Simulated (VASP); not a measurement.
Input of a VASP 6.6.1 run:

Contents of INCAR:

```
SYSTEM = CsBr
ALGO     = Normal         ! electronic algorithm
EDIFF    = 1E-6           ! SCF threshold, eV
ENCUT    = 400            ! plane-wave cutoff, eV
GGA      = PS             ! functional
GGA_COMPAT= .FALSE.      
ISIF     = 2              ! what is computed and relaxed
ISMEAR   = -1             ! smearing method
LASPH    = .TRUE.         ! aspherical terms in the spheres
LCHARG   = .TRUE.         ! write CHGCAR
LELF     = .TRUE.         ! ELF
LREAL    = .FALSE.        ! projectors in reciprocal space
LVHAR    = .TRUE.       
LWAVE    = .FALSE.        ! write WAVECAR
NBANDS   = 15             ! bands
NELM     = 120            ! most SCF steps
PREC     = Accurate       ! precision mode
SIGMA    = 0.026          ! smearing width, eV
```

KPOINTS

```
k-points
0
G
  4 4 4
  0 0 0
```

POSCAR

```
CsBr
1.0
    0.0000000000      3.6569616476      3.6569616476
    3.6569616476      0.0000000000      3.6569616476
    3.6569616476      3.6569616476      0.0000000000
Cs Br
1 1
Direct
    0.0101978100     -0.0148555017      0.0009756733
    0.5235050800      0.5045174595      0.4909611237
```

Potentials or basis: VASP PAW PBE potentials, release 64 (Cs_sv, Br).

Run with:

```bash
$ cat potpaw_PBE.64/Cs_sv/POTCAR potpaw_PBE.64/Br/POTCAR > POTCAR
$ mpirun -np 1 vasp_std > vasp.out
```

Q: What does it give for the band gap on the k mesh?

A: 4.22 eV.

Q: Predict the pressure.

A: -0.5 GPa.

Q: What does it give for the largest force?

A: 0.096 eV/Å.

Stress tensor (GPa, compression positive):
```
-0.53  0.00 -0.01
 0.00 -0.54  0.00
-0.01  0.00 -0.38
```

Caveat: the atoms stand as in a frame of molecular dynamics; the structure was generated, so it needn't be the stable form of CsBr; the PAW data sets were made with another functional, which shifts forces and pressure a little; spin-orbit coupling is left out, which moves the levels of the heavy elements.

Run time: the PBEsol single point behind this (2 atoms in its input) took 54 s of wall time on one MPI rank of Intel Xeon 8259CL. The host was shared with other jobs.
